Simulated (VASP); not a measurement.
Runs of VASP 6.6.1 on Au. The structure is that of space group Fm-3m (No. 225), or close to it. The cells are those of the table. 

```csv
cell,gap on the mesh (eV),pressure (GPa)
"a = 2.936, b = 2.936, c = 2.893 Å, angles 60.5, 60.5, 59.0°, 1 atom",none,-0.5
"a = 2.915, b = 2.915, c = 2.936 Å, angles 59.8, 59.8, 60.5°, 1 atom",none,-0.6
"a = 2.915, b = 2.915, c = 2.893 Å, angles 60.2, 60.2, 59.5°, 1 atom",none,(a)
"a = 2.936, b = 2.936, c = 2.980 Å, angles 59.5, 59.5, 61.0°, 1 atom",none,-4.6
```

Alike in all rows: task single point; level r2SCAN; potentials or basis VASP PAW PBE potentials, release 64 (Au); no spin polarisation; k mesh 20 × 20 × 20; cutoff (eV) 520; smearing methfessel-paxton 0.4 eV.

Task: Fill in the values left out.

Result: (a) 1.8.

Caveats: the PAW data sets were made with another functional, which shifts forces and pressure a little; spin-orbit coupling is left out, which moves the levels of the heavy elements; the cell stands under tension (at least some runs).

A k mesh can miss the band edges, and the runs leave out spin-orbit coupling on Au.

A gap of «none» marks levels without a gap at the run's occupations.

Time and hardware: 4 timed runs behind this (r2SCAN single point) took 13 to 17 min of wall time each, on one MPI rank of virtual AMD Turin. Launch command: `mpirun -np 1 vasp_std > vasp.out`. The hosts were shared with other jobs, which can slow a run.
